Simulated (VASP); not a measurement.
Set up this calculation in VASP 6.6.1, as the native input.

* Task: single point
* Functional: r2SCAN
* Potentials or basis: VASP PAW PBE potentials, release 64 (Mg, O)
* Cutoff: 660 eV
* k mesh: 8 × 8 × 8
* Occupations: gaussian, width 0.01 eV
* Spin: no spin polarisation
* Dipole correction: no
* Further INCAR settings: ALGO = Normal; EDIFF = 1e-06; NBANDS = 23

Crystal: MgO2.

```xyz
6
Lattice="-2.1901 2.1901 2.6896 2.1901 -2.1901 2.6896 2.1901 2.1901 -2.6896" Properties=species:S:1:pos:R:3 pbc="T T T"
Mg    0.0000    0.0000    1.3448
Mg    0.0000    0.0000    4.0343
O     2.7148    0.5247    0.0000
O     1.6654    0.5247    2.6896
O    -0.5247    1.6654    2.6896
O     0.5247    1.6654    0.0000
```

These files were run (other wordings do the same):

POSCAR

```
MgO2
1.0
   -2.1901111168      2.1901111168      2.6895569532
    2.1901111168     -2.1901111168      2.6895569532
    2.1901111168      2.1901111168     -2.6895569532
Mg O
2 4
Direct
    0.2500000000      0.2500000000      0.0000000000
    0.7500000000      0.7500000000      0.0000000000
    0.1197949079      0.6197949079      0.7395898158
    0.6197949079      0.8802050921      0.5000000000
    0.8802050921      0.3802050921      0.2604101842
    0.3802050921      0.1197949079      0.5000000000
```

INCAR.step1

```
SYSTEM = MgO2
ALGO = Normal
EDIFF = 1E-5
ENCUT = 660
GGA = PE
GGA_COMPAT = .False.
ISMEAR = 0
LASPH = .True.
LCHARG = .False.
LREAL = .False.
LWAVE = .True.
NBANDS = 23
NELM = 120
PREC = Accurate
SIGMA = 0.01
```

INCAR.step2

```
SYSTEM = MgO2
ALGO = Normal
EDIFF = 1E-6
ENCUT = 660
GGA_COMPAT = .False.
ISIF = 2
ISMEAR = 0
ISTART = 1
LASPH = .True.
LCHARG = .False.
LMIXTAU = .True.
LREAL = .False.
LWAVE = .False.
METAGGA = R2SCAN
NBANDS = 23
NELM = 120
PREC = Accurate
SIGMA = 0.01
```

KPOINTS

```
k-points
0
Gamma
  8 8 8
  0 0 0
```

Potentials or basis: VASP PAW PBE potentials, release 64 (Mg, O).

Run with:

```sh
$ cat potpaw_PBE.64/Mg/POTCAR potpaw_PBE.64/O/POTCAR > POTCAR
$ cp INCAR.step1 INCAR
$ mpirun -np 1 vasp_std > vasp.out
$ cp INCAR.step2 INCAR
$ mpirun -np 1 vasp_std > vasp.out
```

Results of the run:

The pressure is -0.8 GPa, the largest force is 0.256 eV/Å and the band gap on the k mesh is 3.53 eV (least direct gap 4.42 eV).

Caveat: the PAW data sets were made with another functional, which shifts forces and pressure a little.

It took 8.4 min on 1 thread of Intel Xeon 8481C, with other jobs on the host, peak memory 0.26 GiB.
